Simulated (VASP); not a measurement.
# As (P6/mmm) in VASP: notebook, part 2 of 2

VASP 6.6.1.

## 4. Relaxation of cell and atoms, r2SCAN

Contents of POSCAR:

```
As
1.0
    2.9171371181      0.0000000000      0.0000000000
   -1.4585685590      2.5263148506      0.0000000000
    0.0000000000      0.0000000000      2.7256999947
As
1
Direct
    0.0000000000      0.0000000000      0.0000000000
```

Contents of INCAR.step1:

```
SYSTEM = As
PREC = Accurate
ENCUT = 600
ISMEAR = 0
SIGMA = 0.1
LREAL = .False.
LASPH = .True.
NELM = 80
GGA = PE
ALGO = Normal
EDIFF = 1E-4
LWAVE = .True.
LCHARG = .False.
```

Contents of INCAR.step2:

```
SYSTEM = As
PREC = Accurate
ENCUT = 600
EDIFF = 1E-6
ISMEAR = 0
SIGMA = 0.1
LREAL = .False.
LASPH = .True.
NELM = 80
ALGO = Normal
ISIF = 3
LWAVE = .False.
LCHARG = .False.
METAGGA = R2SCAN
LMIXTAU = .True.
IBRION = 2
NSW = 100
EDIFFG = -0.01
ISTART = 1
```

Contents of KPOINTS:

```
regular mesh
0
Gamma
  21 21 20
  0 0 0
```

Potentials or basis: VASP PAW PBE potentials, release 64 (As).

Run with:

```console
$ cat potpaw_PBE.64/As/POTCAR > POTCAR
$ cp INCAR.step1 INCAR
$ mpirun -np 1 vasp_std > vasp.out
$ cp INCAR.step2 INCAR
$ mpirun -np 1 vasp_std > vasp.out
```

OUTCAR:

```text
SYSTEM = As
   PREC = Accurate
   ENCUT = 600
   EDIFF = 1E-6
   ISMEAR = 0
   LREAL = .False.
   LASPH = .True.
   NELM = 80
   ISIF = 3
   METAGGA = R2SCAN
   IBRION = 2
   NSW = 100
   EDIFFG = -0.01
   ISTART = 1

 ion  position               nearest neighbor table
   1  0.000  0.000  0.000-

  LATTYP: Found a hexagonal cell.
 ALAT       =     2.9171371181
 C/A-ratio  =     0.9343750000

  Lattice vectors:

 A1 = (   2.9171371181,   0.0000000000,   0.0000000000)
 A2 = (  -1.4585685590,   2.5263148506,   0.0000000000)
 A3 = (   0.0000000000,   0.0000000000,   2.7256999947)

Analysis of symmetry for initial positions (statically):
=====================================================================
 Subroutine PRICEL returns:
 Original cell was already a primitive cell.

 Routine SETGRP: Setting up the symmetry group for a
 hexagonal supercell.

 Subroutine GETGRP returns: Found 24 space group operations
 (whereof 24 operations were pure point group operations)
 out of a pool of 24 trial point group operations.

The static configuration has the point symmetry D_6h.

Analysis of symmetry for dynamics (positions and initial velocities):
=====================================================================
 Subroutine PRICEL returns:
 Original cell was already a primitive cell.

 Routine SETGRP: Setting up the symmetry group for a
 hexagonal supercell.

 Subroutine GETGRP returns: Found 24 space group operations
 (whereof 24 operations were pure point group operations)
 out of a pool of 24 trial point group operations.

The dynamic configuration has the point symmetry D_6h.

 Subroutine INISYM returns: Found 24 space group operations
 (whereof 24 operations are pure point group operations),
[... 121 lines left out ...]
   AEXX    =    0.0000 exact exchange contribution
   IVDW    =     0    specifies the selected vdW correction
   LEPSILON=     F    determine dielectric tensor
   LRPA    =     F    only Hartree local field effects (RPA)
 conjugate gradient relaxation of ions
 non-spin polarized calculation
 Gauss-broadening in eV      SIGMA  =   0.10
  energy-cutoff  :      600.00
  volume of cell :       20.09
 maximum number of plane-waves:       690
 NGX is ok and might be reduce to    24

--------------------------------------- Ionic step        1  -------------------------------------------

 number of electron       5.0000000 magnetization

 Free energy of the ion-electron system (eV)
  ---------------------------------------------------
  ext. energy  EPLUGINS =         0.00000000
  ---------------------------------------------------
  free energy    TOTEN  =       -14.32318872 eV

  energy without entropy =      -14.32126267  energy(sigma->0) =      -14.32222570

------------------------ aborting loop because EDIFF is reached ----------------------------------------

  FORCE on cell =-STRESS in cart. coord.  units (eV):
  Direction    XX          YY          ZZ          XY          YZ          ZX
  --------------------------------------------------------------------------------------
  -------------------------------------------------------------------------------------
  Total       -0.3195484     -0.3195484     -0.0393002     -0.0000000      0.0000000      0.0000000
  in kB      -25.4873620    -25.4873620     -3.1346056     -0.0000000      0.0000000      0.0000000
  external PRESSURE =     -18.0364432 kB  Pullay stress =       0.0000000 kB
[... 57 lines left out ...]
--------------------------------------- Ionic step        3  -------------------------------------------

 number of electron       5.0000000 magnetization

 Free energy of the ion-electron system (eV)
  ---------------------------------------------------
  ext. energy  EPLUGINS =         0.00000000
  ---------------------------------------------------
  free energy    TOTEN  =       -14.32654721 eV

  energy without entropy =      -14.32478021  energy(sigma->0) =      -14.32566371

 E-fermi :   5.9852     XC(G=0): -11.0542

 val. band max:        5.9783510202   @ k =   0.1905   0.1905   0.1000
 cond. band min:       6.0003146568   @ k =   0.3333   0.2381   0.3000
 fundamental gap:      0.0219636366
 Fermi energy:         5.9852370137

 k-point     1 :       0.0000    0.0000    0.0000
  band No.  band energies     occupation
      1      -9.7370      2.00000
      2      10.0891      0.00000
      3      11.3844      0.00000
      4      11.3844      0.00000
      5      14.7636      0.00000
      6      19.1149      0.00000
[... 199 lines left out ...]
 k-point    24 :       0.1905    0.0952    0.0000
  band No.  band energies     occupation
      1      -8.2820      2.00000
      2       4.9004      2.00000
      3       8.1101      0.00000
      4      11.3186      0.00000
      5      16.1182      0.00000
      6      17.2833      0.00000

 [... further k-points ...]

------------------------ aborting loop because EDIFF is reached ----------------------------------------

  FORCE on cell =-STRESS in cart. coord.  units (eV):
  Direction    XX          YY          ZZ          XY          YZ          ZX
  --------------------------------------------------------------------------------------
  -------------------------------------------------------------------------------------
  Total        0.0008969      0.0008969     -0.0041988      0.0000000     -0.0000000      0.0000000
  in kB        0.0731145      0.0731145     -0.3422864      0.0000000     -0.0000000      0.0000000
  external PRESSURE =      -0.0653525 kB  Pullay stress =       0.0000000 kB
[... 16 lines left out ...]
  FREE ENERGIE OF THE ION-ELECTRON SYSTEM (eV)
  ---------------------------------------------------
  free  energy   TOTEN  =       -14.3265472071 eV

  energy  without entropy=      -14.3247802097  energy(sigma->0) =      -14.32566371

 reached required accuracy - stopping structural energy minimisation
```

OUTCAR.step1:

```text
SYSTEM = As
   PREC = Accurate
   ENCUT = 600
   ISMEAR = 0
   LREAL = .False.
   LASPH = .True.
   NELM = 80
[... 434 lines left out ...]
 -----------------------------------------------------------------------------------
      0.00000      0.00000      0.00000         0.000000      0.000000      0.000000
 -----------------------------------------------------------------------------------
    total drift:                                0.000000     -0.000000     -0.000000

  FREE ENERGIE OF THE ION-ELECTRON SYSTEM (eV)
  ---------------------------------------------------
  free  energy   TOTEN  =        -4.3967041289 eV

  energy  without entropy=       -4.3945683067  energy(sigma->0) =       -4.39563622
```

OSZICAR.step1:

```text
N       E                     dE             d eps       ncg     rms          rms(c)
DAV:   1     0.544799405332E+01    0.54480E+01   -0.23090E+03  6348   0.712E+02
DAV:   2    -0.423309180437E+01   -0.96811E+01   -0.92044E+01  8802   0.733E+01
DAV:   3    -0.439555126227E+01   -0.16246E+00   -0.16186E+00  7368   0.995E+00
DAV:   4    -0.439582989306E+01   -0.27863E-03   -0.27858E-03  9036   0.456E-01
DAV:   5    -0.439583010449E+01   -0.21143E-06   -0.21118E-06  7242   0.918E-03    0.199E+00
DAV:   6    -0.439615407531E+01   -0.32397E-03   -0.13464E-03  7968   0.290E-01    0.117E+00
DAV:   7    -0.439669067339E+01   -0.53660E-03   -0.29071E-03  8004   0.429E-01    0.543E-02
DAV:   8    -0.439670412888E+01   -0.13455E-04   -0.86711E-05  4944   0.821E-02
   1 F= -.43967041E+01 E0= -.43956362E+01  d E =-.213582E-02
```

Wall time 4.9 min (1 thread of AMD EPYC 9R45 (Zen 5), shared host); peak memory 0.19 GiB.

Results:

| Property | Result |
| --- | --- |
| Free energy | -14.3265 eV |
| Relaxed volume | 19.65 Å³/atom |
| Relaxed cell | a = 2.887 Å, b = 2.887 Å, c = 2.722 Å, α = 90.00°, β = 90.00°, γ = 120.00° |
| Space group after relaxing (to 0.1 Å) | P6/mmm (No. 191) |
| Energy gained by relaxing | 3.4 meV/atom |
| Ionic steps | 3 |
| Pressure after relaxing | 0.0 GPa |
| Band gap on the k mesh | zero (an odd number of electrons rules out a gap without spin polarisation) |

The path:
| step | energy change (eV) | largest force (eV/Å) | pressure (GPa) | volume (Å³) |
| --- | --- | --- | --- | --- |
| 1 | 0.0000 | 0.0000 | -1.80 | 20.09 |
| 2 | -0.0024 | 0.0000 | 0.99 | 19.44 |
| 3 | -0.0034 | 0.0000 | -0.01 | 19.65 |

Final structure:
```xyz
1
Lattice="2.8873 0.0000 0.0000 -1.4437 2.5005 0.0000 0.0000 0.0000 2.7223" Properties=species:S:1:pos:R:3 pbc="T T T"
As   -1.4437    2.5005    0.0000
```

Levels at points of the mesh, in eV from the Fermi level:
```tsv
k point	band 1	band 2	band 3	band 4	band 5	band 6
(0.00, 0.00, 0.00)	-15.72	4.10	5.40	5.40	8.78	13.13
(0.00, 0.00, 0.50)	-12.54	-7.26	7.64	7.64	15.74	15.74
```

Caveat: the PAW data sets were made with another functional, which shifts forces and pressure a little; an odd number of electrons without spin polarisation forces a metal; a magnetic or distorted state may lie lower.

## 5. Summary

| task | cell | k mesh | cutoff (eV) | gap on the mesh (eV) | pressure (GPa) |
| --- | --- | --- | --- | --- | --- |
| single point | a = 2.917, b = 2.917, c = 2.726 Å, angles 90.0, 90.0, 120.0°, 1 atom | 9 × 9 × 6 | 520 | none | -0.3 |
| single point | a = 2.888, b = 2.888, c = 2.722 Å, angles 90.0, 90.0, 120.0°, 1 atom | 21 × 21 × 20 | 520 | none | -0.1 |
| relaxation of cell and atoms | relaxed from a = 2.917, b = 2.917, c = 2.726 Å, angles 90.0, 90.0, 120.0°, 1 atom | 21 × 21 × 20 | 600 | none | 0.0 |

Alike in all rows: level r2SCAN; potentials or basis VASP PAW PBE potentials, release 64 (As); no spin polarisation; smearing gaussian 0.1 eV.

Caveats: some runs use coarse meshes; the PAW data sets were made with another functional, which shifts forces and pressure a little; an odd number of electrons without spin polarisation forces a metal; a magnetic or distorted state may lie lower.

Total energies depend on the potentials used, so only differences within one code and one set of settings carry meaning.

The gap in the log of VASP goes by the Fermi energy; the results here count the filled bands.